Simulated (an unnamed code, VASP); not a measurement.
## One calculation of ScAl3F, two programs

```
Sc Al F
1.0
     4.59916    0.00000    0.00000
    -2.29958    3.98299    0.00000
     0.00000    0.00000    8.19704
Sc Al F
1 3 1
Direct
  0.00000 0.00000 0.50000
  0.00000 0.00000 0.84084
  0.00000 0.00000 0.15916
  0.33333 0.66667 0.50000
  0.66667 0.33333 0.50000
```

Alike in both runs: functional PBE; k mesh 6 × 6 × 4; occupations gaussian, width 0.1 eV; no spin polarisation.

The unnamed code relaxed the structure, and its values are those at the end. VASP's run is a single point on that final structure, the one shown.

|  | VASP | unnamed code |
| --- | --- | --- |
| version | VASP 6.6.1 | unnamed code |
| potentials or method | VASP PAW PBE potentials, release 64 (Sc_sv, Al, F) | scalar-relativistic, plane waves, PAW |
| plane-wave cutoff (eV) | 520 | 420 |
| valence electrons in the cell | 27 | 27 |

VASP gave:

```
gap on the k mesh at the Fermi level (eV) : none
pressure (GPa)                            : 0.3
rms of the force components (eV/Å)        : 0.009
```

Question: What did the unnamed code give for the same quantities?

Answer: gap on the k mesh at the Fermi level (eV): none; pressure (GPa): 0.3; rms of the force components (eV/Å): 0.011.

A gap of «none» marks a metal or a gap that the smearing closes.

Run times:

|  | unnamed code | VASP |
| --- | --- | --- |
| wall time | 73 s | not given |
| run on | 1 thread | 1 core |
| processor | Intel Xeon at 2.7 GHz | virtual AMD Turin |
| launch command | `dft run input.yaml --threads 1 --pin off --max-ram 2560MiB --backend cpu --events-out ev --progress --plain --runs-dir out` | `mpirun -np 1 vasp_std > vasp.out` |

Each time is that of a single run on a host shared with other jobs, which can slow it. The unnamed code's time covers its whole relaxation, of 11 steps. The unnamed code was a development build. These times show the scale of the cost.
